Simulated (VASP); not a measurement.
MgV2O6, 9 atoms in the cell. The structure is monoclinic, space group C2/m (No. 12). Conventional cell: a = 9.453 Å, b = 3.493 Å, c = 6.884 Å, α = 90.00°, β = 106.18°, γ = 90.00°. Within 2.7 Å of Mg (site symmetry 2/m) lie 6 O at 2.02 to 2.19 Å. Within 2.2 Å of V (site symmetry m) lie 5 O at 1.64 to 2.05 Å. Within 2.2 Å of O (site symmetry m) lie 1 V at 1.64 Å and 1 Mg at 2.02 Å. O (site symmetry m) has 3 V at 1.85 to 2.05 Å and 2 O at 2.29 Å within 2.5 Å. Within 2.2 Å of O (site symmetry m) lie 1 V at 1.67 Å and 2 Mg at 2.19 Å. 

| Quantity | Value |
| --- | --- |
| Program | VASP 6.6.1 |
| Task | single point |
| Functional | PBEsol |
| Potentials or basis | VASP PAW PBE potentials, release 64 (Mg, V_sv, O) |
| Cutoff | 520 eV |
| k mesh | 8 × 8 × 4 |
| Occupations | gaussian, width 0.02 eV |
| Spin | no spin polarisation |
| Dipole correction | no |
| Further INCAR settings | ALGO = Normal; EDIFF = 1e-07; NBANDS = 42 |

Potentials or basis: VASP PAW PBE potentials, release 64 (Mg, V_sv, O).

Run with:

```console
$ cat potpaw_PBE.64/Mg/POTCAR potpaw_PBE.64/V_sv/POTCAR potpaw_PBE.64/O/POTCAR > POTCAR
$ mpirun -np 1 vasp_std > vasp.out
```

Hardware: 1 thread of Intel Xeon 8481C, on a shared host.

**Question.** How long does it take, and how much memory?

**Answer.** It took 12 min on 1 thread of Intel Xeon 8481C (shared host), peak memory 0.49 GiB. Counts: scf iterations 21, k points 78.
